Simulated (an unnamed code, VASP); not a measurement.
# Two plane-wave programs on Zn2S

```
CELL_PARAMETERS angstrom
4.25332 0.00000 0.00000
-2.12666 3.68349 0.00000
0.00000 0.00000 3.05016
ATOMIC_POSITIONS crystal
Zn 0.33333 0.66667 0.47830
Zn 0.66667 0.33333 0.52170
S 0.00000 0.00000 0.00000
```

Alike in both runs: task relaxation of cell and atoms; functional PBE; k mesh 6 × 6 × 6; occupations gaussian, width 0.1 eV; no spin polarisation.

|  | VASP | unnamed code |
| --- | --- | --- |
| version | VASP 6.6.1 | unnamed code |
| potentials or method | VASP PAW PBE potentials, release 64 (Zn, S), cutoff 500 eV | scalar-relativistic, plane waves, PAW |
| valence electrons in the cell | 30 | 30 |

```csv
,VASP,unnamed code,unnamed code less VASP
"gap on the k mesh at the Fermi level, each at its own relaxed structure (eV)",none,none,-
relaxed volume (Å³/atom),17.07,17.35,+0.275
relaxed cell length with the largest relative difference (Å),4.626,4.856,+0.2303
```

A gap of «none» marks a metal or a gap that the smearing closes.

Run times:

- unnamed code: 45 s of wall time on 1 thread of an Arm Neoverse V2, started by `dft run input.yaml --threads 1 --pin off --max-ram 2560MiB --backend cpu --events-out ev --progress --plain --runs-dir out`.

Each run was timed once on a host shared with other jobs, which can slow it. The unnamed code's time covers its whole relaxation, of 23 steps. The unnamed code was a development build. These times show the scale of the cost.
